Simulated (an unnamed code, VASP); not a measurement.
**Two plane-wave programs on YMo3**

```xyz
8
Lattice="6.5608 0.0000 0.0000 -3.2804 5.6818 0.0000 0.0000 0.0000 4.3909" Properties=species:S:1:pos:R:3 pbc="T T T"
Y     0.0000    3.7879    1.0977
Y     3.2804    1.8939    3.2932
Mo    3.2804    4.1412    1.0977
Mo   -1.9462    4.9115    3.2932
Mo    1.3342    0.7703    1.0977
Mo    0.0000    1.5406    3.2932
Mo    5.2266    0.7703    1.0977
Mo    1.9462    4.9115    3.2932
```

Alike in both runs: functional PBE; k mesh 6 × 6 × 10; occupations gaussian, width 0.1 eV; no spin polarisation.

The unnamed code relaxed the structure, and its values are those at the end. VASP's run is a single point on that final structure, the one shown.

|  | VASP | unnamed code |
| --- | --- | --- |
| version | VASP 6.6.1 | unnamed code |
| potentials or method | VASP PAW PBE potentials, release 64 (Y_sv, Mo_sv) | scalar-relativistic, plane waves, PAW |
| plane-wave cutoff (eV) | 520 | 420 |
| valence electrons in the cell | 106 | 106 |

VASP gave:

* gap on the k mesh at the Fermi level (eV): none
* pressure (GPa): 0.2
* rms of the force components (eV/Å): 0.020

**Question.** Estimate the unnamed code's values.

**Answer.** gap on the k mesh at the Fermi level (eV): none; pressure (GPa): 0.0; rms of the force components (eV/Å): 0.002.

A gap of «none» marks a metal or a gap that the smearing closes.

Time and hardware:

- unnamed code: 128 s of wall time on 1 thread of an Arm Neoverse V2, started by `dft run input.yaml --threads 1 --pin off --max-ram 2560MiB --backend cpu --events-out ev --progress --plain --runs-dir out`.

Each run was timed once on a shared host, so it is rough. The unnamed code's time covers its whole relaxation, of 5 steps. The unnamed code was a development build. These times show the scale of the cost.
